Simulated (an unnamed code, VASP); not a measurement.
**One calculation of GeCl3, two programs**

```
Ge Cl
1.0
     4.49970    0.00000    0.00000
    -0.00032    5.57877    0.00000
    -0.13961   -0.14638   11.12078
Ge Cl
2 6
Cartesian
  2.1809 2.4323 7.7313
  2.2060 3.0175 2.1239
  2.1730 1.3973 5.8046
  2.2128 4.1327 0.2437
  2.1665 0.8425 9.2285
  2.2115 4.5373 3.6911
  4.3670 3.3832 7.8738
  -0.0090 2.0600 2.2258
```

Change from the starting cell: the structure that the rattled cell fell into.

Alike in both runs: task relaxation of cell and atoms; functional PBE; k mesh 4 × 4 × 2; occupations gaussian, width 0.1 eV; no spin polarisation.

```csv
,VASP,unnamed code
version,VASP 6.6.1,unnamed code
potentials or method,"VASP PAW PBE potentials, release 64 (Ge_d, Cl)","scalar-relativistic, plane waves, PAW"
plane-wave cutoff (eV),600,420
valence electrons in the cell,70,70
```

|  | VASP | unnamed code | unnamed code less VASP |
| --- | --- | --- | --- |
| gap on the k mesh at the Fermi level, each at its own relaxed structure (eV) | none | none | - |
| relaxed volume (Å³/atom) | 37.96 | 38.91 | +0.949 |
| relaxed length of the cell vector where the two differ most in proportion (Å) | 5.816 | 5.958 | +0.1413 |

A gap of «none» marks a metal or a gap that the smearing closes.

Cost of the runs:

|  | VASP | unnamed code |
| --- | --- | --- |
| wall time | not given | 137 s |
| run on | 1 core | 1 thread |
| processor | Intel Xeon 6975P-C (Granite Rapids) | Arm Neoverse V2 |
| launch command | `mpirun -np 1 vasp_std > vasp.out` | `dft run input.yaml --threads 1 --pin off --max-ram 2560MiB --backend cpu --events-out ev --progress --plain --runs-dir out` |

Each time is that of a single run on a host shared with other jobs, which can slow it. The unnamed code's time covers its whole relaxation, of 7 steps. The unnamed code was a development build.
